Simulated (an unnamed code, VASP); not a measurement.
Two plane-wave programs on Na3H

```
CELL_PARAMETERS angstrom
4.03584 0.00000 0.00000
0.00000 4.03584 0.00000
0.00000 0.00000 3.99436
ATOMIC_POSITIONS crystal
Na 0.00000 0.50000 0.50000
Na 0.50000 0.00000 0.50000
Na 0.50000 0.50000 0.00000
H 0.00000 0.00000 0.00000
```

Change from the starting cell: species swapped into the Cu3Pd type (P4/mmm, No. 123).

Alike in both runs: task relaxation of cell and atoms; functional PBE; k mesh 4 × 4 × 4; occupations gaussian, width 0.1 eV; no spin polarisation.

|  | VASP | unnamed code |
| --- | --- | --- |
| version | VASP 6.6.1 | unnamed code |
| potentials or method | VASP PAW PBE potentials, release 64 (Na_sv, H_h), cutoff 1230 eV | scalar-relativistic, plane waves, PAW |
| valence electrons in the cell | 28 | 28 |

```csv
,VASP,unnamed code,unnamed code less VASP
"gap on the k mesh at the Fermi level, each at its own relaxed structure (eV)",none,none,-
relaxed volume (Å³/atom),25.25,26.49,+1.237
relaxed length of the cell vector where the two differ most in proportion (Å),4.673,4.776,+0.1038
```

A gap of «none» marks a metal or a gap that the smearing closes.

The k mesh is coarse, so the values compare programs but aren't converged. Noted on VASP's run: the volume moved by over 15 %.

Run times:

|  | VASP | unnamed code |
| --- | --- | --- |
| wall time | not given | 11 s |
| run on | 1 core | 1 thread |
| processor | Intel Xeon Platinum 8259CL (Skylake/Cascade Lake) | Arm Neoverse V2 |
| launch command | `mpirun -np 1 vasp_std > vasp.out` | `dft run input.yaml --threads 1 --pin off --max-ram 2048MiB --backend cpu --events-out ev --progress --plain --runs-dir out` |

Each run was timed once on a shared host, so it is rough. The unnamed code's time covers its whole relaxation, of 8 steps. The unnamed code was a development build.
